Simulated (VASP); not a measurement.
# Ho2Sb2N (Immm) in VASP: notebook

Runs on Ho2Sb2N. Level: PBE. Tasks: single point.

Program: VASP 6.6.1. These are calculated values, not measurements. Logs are shortened: lines on timing, memory, paths and dates and some standing lists are left out, and cuts for length are marked.

### 1 The cell of the first run

Symmetry: Immm, No. 71, orthorhombic system. Conventional cell: a = 3.327 Å, b = 7.730 Å, c = 8.772 Å, α = 90.00°, β = 90.00°, γ = 90.00°. Ho (site symmetry m2m) has 2 N at 2.28 Å within 3.0 Å. Sb (site symmetry mm2) has 3 Sb at 3.05 to 3.33 Å and 6 Ho at 3.22 to 3.26 Å and 4 N at 3.31 to 4.16 Å within 4.2 Å. N (site symmetry mmm) has 4 Ho at 2.28 Å within 3.0 Å.

### 2 Single point, PBE (22.55 Å³/atom)

The input, INCAR:

```
SYSTEM = Ho2Sb2N
ALGO     = Normal         ! electronic algorithm
EDIFF    = 1E-6           ! SCF threshold, eV
ENCUT    = 600            ! plane-wave cutoff, eV
GGA      = PE             ! functional
GGA_COMPAT= .False.      
ISIF     = 2              ! what is computed and relaxed
ISMEAR   = 0              ! smearing method
LASPH    = .True.         ! aspherical terms in the spheres
LCHARG   = .False.        ! write CHGCAR
LMAXMIX  = 6              ! l up to which the mixer works
LREAL    = .False.        ! projectors in reciprocal space
LWAVE    = .False.        ! write WAVECAR
NBANDS   = 24             ! bands
NELM     = 200            ! most SCF steps
PREC     = Accurate       ! precision mode
SIGMA    = 0.1            ! smearing width, eV
```

The input, KPOINTS:

```
k-points
0
Gamma
  10 10 10
  0 0 0
```

The input, POSCAR:

```
Ho2Sb2N
1.0
   -1.6632898451      3.8647637901      4.3858177895
    1.6632898451     -3.8647637901      4.3858177895
    1.6632898451      3.8647637901     -4.3858177895
Ho Sb N
2 2 1
Direct
    0.7979611903      0.5000000000      0.2979611903
    0.2020388097      0.5000000000      0.7020388097
    0.3260565498      0.8260565498      0.5000000000
    0.6739434502      0.1739434502      0.5000000000
    0.0000000000      0.0000000000      0.0000000000
```

Potentials or basis: VASP PAW PBE potentials, release 64 (Ho_3, Sb, N), 4f in core.

Launch:

```console
$ cat potpaw_PBE.64/Ho_3/POTCAR potpaw_PBE.64/Sb/POTCAR potpaw_PBE.64/N/POTCAR > POTCAR
$ mpirun -np 1 vasp_std > vasp.out
```

OUTCAR:

```text
SYSTEM = Ho2Sb2N
   EDIFF = 1E-6
   ENCUT = 600
   GGA = PE
   ISIF = 2
   ISMEAR = 0
   LASPH = .True.
   LREAL = .False.
   NELM = 200
   PREC = Accurate

 ion  position               nearest neighbor table
   1  0.798  0.500  0.298-   5 2.28   5 2.28   2 3.12   3 3.22   4 3.22   4 3.22   3 3.22   4 3.26
                             3 3.26
   2  0.202  0.500  0.702-   5 2.28   5 2.28   1 3.12   3 3.22   3 3.22   4 3.22   4 3.22   3 3.26
                             4 3.26
   3  0.326  0.826  0.500-   4 3.05   1 3.22   2 3.22   2 3.22   1 3.22   2 3.26   1 3.26
   4  0.674  0.174  0.500-   3 3.05   2 3.22   1 3.22   1 3.22   2 3.22   2 3.26   1 3.26
   5  0.000  0.000  0.000-   2 2.28   1 2.28   2 2.28   1 2.28

  LATTYP: Found a body centered orthorhombic cell.
 ALAT       =     3.3265796902
 B/A-ratio  =     2.3235660348
 C/A-ratio  =     2.6368331427

  Lattice vectors:

 A1 = (  -1.6632898451,   3.8647637901,   4.3858177895)
 A2 = (   1.6632898451,  -3.8647637901,   4.3858177895)
 A3 = (   1.6632898451,   3.8647637901,  -4.3858177895)

Analysis of symmetry for initial positions (statically):
=====================================================================
 Subroutine PRICEL returns:
 Original cell was already a primitive cell.

 Routine SETGRP: Setting up the symmetry group for a
 body centered orthorhombic supercell.

 Subroutine GETGRP returns: Found  8 space group operations
 (whereof  8 operations were pure point group operations)
 out of a pool of  8 trial point group operations.

The static configuration has the point symmetry D_2h.

Analysis of symmetry for dynamics (positions and initial velocities):
=====================================================================
 Subroutine PRICEL returns:
 Original cell was already a primitive cell.

 Routine SETGRP: Setting up the symmetry group for a
 body centered orthorhombic supercell.

 Subroutine GETGRP returns: Found  8 space group operations
 (whereof  8 operations were pure point group operations)
 out of a pool of  8 trial point group operations.

The dynamic configuration has the point symmetry D_2h.

 Subroutine INISYM returns: Found  8 space group operations
 (whereof  8 operations are pure point group operations),
 and found     1 'primitive' translations

----------------------------------------------------------------------------------------

                                     Primitive cell

  volume of cell :     112.7720
[... 91 lines left out ...]
   LSORBIT =      F    spin-orbit coupling
   LASPH  =      T    aspherical Exc in radial PAW
   ENCUT  =  600.0 eV  44.10 Ry    6.64 a.u.  12.14 12.14 12.14*2*pi/ulx,y,z
   NELM   =    200;   NELMIN=  2; NELMDL= -5     # of ELM steps
   EDIFF  = 0.1E-05   stopping-criterion for ELM
   LREAL  =      F    real-space projection
   EDIFFG = 0.1E-04   stopping-criterion for IOM
   NSW    =      0    number of steps for IOM
   IBRION =     -1    ionic relax: 0-MD 1-quasi-New 2-CG
   NFREE  =      0    steps in history (QN), initial steepest desc. (CG)
   ISIF   =      2    stress and relaxation
   ISYM   =      2    0-nonsym 1-usesym 2-fastsym
   POTIM  = 0.5000    time-step for ionic-motion
   TEBEG  =    0.0;   TEEND  =   0.0 temperature during run
   PSTRESS=    0.0 pullay stress
   NELECT =      33.0000    total number of electrons
   NUPDOWN=      -1.0000    fix difference up-down
   EMIN   =  10.00;   EMAX   =-10.00  energy-range for DOS
   EFERMI =   0.00;   METHOD = LEGACY
   ISMEAR =     0;   SIGMA  =   0.10  broadening in eV -4-tet -1-fermi 0-gaus
   EFERMI_NEDOS =   21; number of points for ismear=-14 and -15
   IALGO  =     38    algorithm
   IMIX   =      4    mixing-type and parameters
     AMIX     =   0.40;   BMIX     =  1.00
     AMIX_MAG =   1.60;   BMIX_MAG =  1.00
  volume/ion in A,a.u.               =      22.55       152.20
  Fermi-wavevector in a.u.,A,eV,Ry     =   1.086873  2.053893 16.072480  1.181294
  Thomas-Fermi vector in A             =   2.223020
   LORBIT       =      0    0 simple, 1 ext, 2 COOP (PROOUT), +10 PAW based schemes
   GGA     = PE    functional components
   LHFCALC =     F    Hartree Fock is set to
   AEXX    =    0.0000 exact exchange contribution
   IVDW    =     0    specifies the selected vdW correction
   LEPSILON=     F    determine dielectric tensor
   LRPA    =     F    only Hartree local field effects (RPA)
 non-spin polarized calculation
 Gauss-broadening in eV      SIGMA  =   0.10
  energy-cutoff  :      600.00
  volume of cell :      112.77
 maximum number of plane-waves:      3808
 NGX is ok and might be reduce to    50

 number of electron      33.0000002 magnetization

 Free energy of the ion-electron system (eV)
  ---------------------------------------------------
  ext. energy  EPLUGINS =         0.00000000
  ---------------------------------------------------
  free energy    TOTEN  =       -30.12615172 eV

  energy without entropy =      -30.11491196  energy(sigma->0) =      -30.12053184

 E-fermi :   6.0759     XC(G=0): -10.4111

 val. band max:        6.0728495359   @ k =   0.4000   0.5000   0.0000
 cond. band min:       6.0766725857   @ k =  -0.4000  -0.3000   0.2000
 fundamental gap:      0.0038230498
 Fermi energy:         6.0759002220

 k-point     1 :       0.0000    0.0000    0.0000
  band No.  band energies     occupation
      1     -18.1319      2.00000
      2     -17.8376      2.00000
      3     -17.7964      2.00000
      4     -17.4689      2.00000
      5     -17.3983      2.00000
      6     -17.3076      2.00000
[... 637 lines left out ...]
     23      10.0961      0.00000
     24      10.2802      0.00000

 [... further k-points ...]
[... 5 lines left out ...]
  --------------------------------------------------------------------------------------
  -------------------------------------------------------------------------------------
  Total        1.8310227      1.9364882      1.5099333     -0.0000000      0.0000000      0.0000000
  in kB       26.0137424     27.5121147     21.4519546     -0.0000000      0.0000000      0.0000000
  external PRESSURE =      24.9926039 kB  Pullay stress =       0.0000000 kB

 VOLUME and BASIS-vectors are now :
 -----------------------------------------------------------------------------
  energy-cutoff  :      600.00
  volume of cell :      112.77
      direct lattice vectors                 reciprocal lattice vectors
    -1.663289845  3.864763790  4.385817789     0.000000000  0.129374013  0.114003824
     1.663289845 -3.864763790  4.385817789     0.300609062  0.000000000  0.114003824
     1.663289845  3.864763790 -4.385817789     0.300609062  0.129374013  0.000000000

 POSITION                                       TOTAL-FORCE (eV/Angst)
 -----------------------------------------------------------------------------------
      0.00000      2.30310      4.38582        -0.000000     -0.061713      0.000000
      1.66329      1.56166      0.00000         0.000000      0.061713      0.000000
      1.66329      0.00000      2.86005        -0.000000      0.000000     -0.033618
      0.00000      3.86476      1.52577         0.000000      0.000000      0.033618
      0.00000      0.00000      0.00000        -0.000000      0.000000      0.000000
 -----------------------------------------------------------------------------------
    total drift:                                0.000000      0.000000     -0.000000

  FREE ENERGIE OF THE ION-ELECTRON SYSTEM (eV)
  ---------------------------------------------------
  free  energy   TOTEN  =       -30.1261517243 eV

  energy  without entropy=      -30.1149119605  energy(sigma->0) =      -30.12053184
```

Wall time 10 min (1 thread of Intel Xeon 6975P-C (Granite Rapids), shared host); peak memory 0.76 GiB.

Results:

```yaml
Free_energy: -30.1262 eV
Pressure: 2.5 GPa
Largest_force: 0.062 eV/Å
Band_gap_on_the_k_mesh: zero (an odd number of electrons rules out a gap without spin polarisation)
```

Forces on the atoms (eV/Å):
```
Ho   0.000 -0.062  0.000
Ho   0.000  0.062  0.000
Sb   0.000  0.000 -0.034
Sb   0.000  0.000  0.034
N    0.000  0.000  0.000
```

Caveat: spin-orbit coupling is left out, which moves the levels of the heavy elements; the 4f electrons are frozen in the core, so they carry no moment and show no levels; an odd number of electrons without spin polarisation forces a metal; a magnetic or distorted state may lie lower; the run has no spin polarisation. With open d or f shells a metallic result of PBE can be an artefact of self-interaction; +U or a hybrid may open a gap.

[end of part 1 of 2]
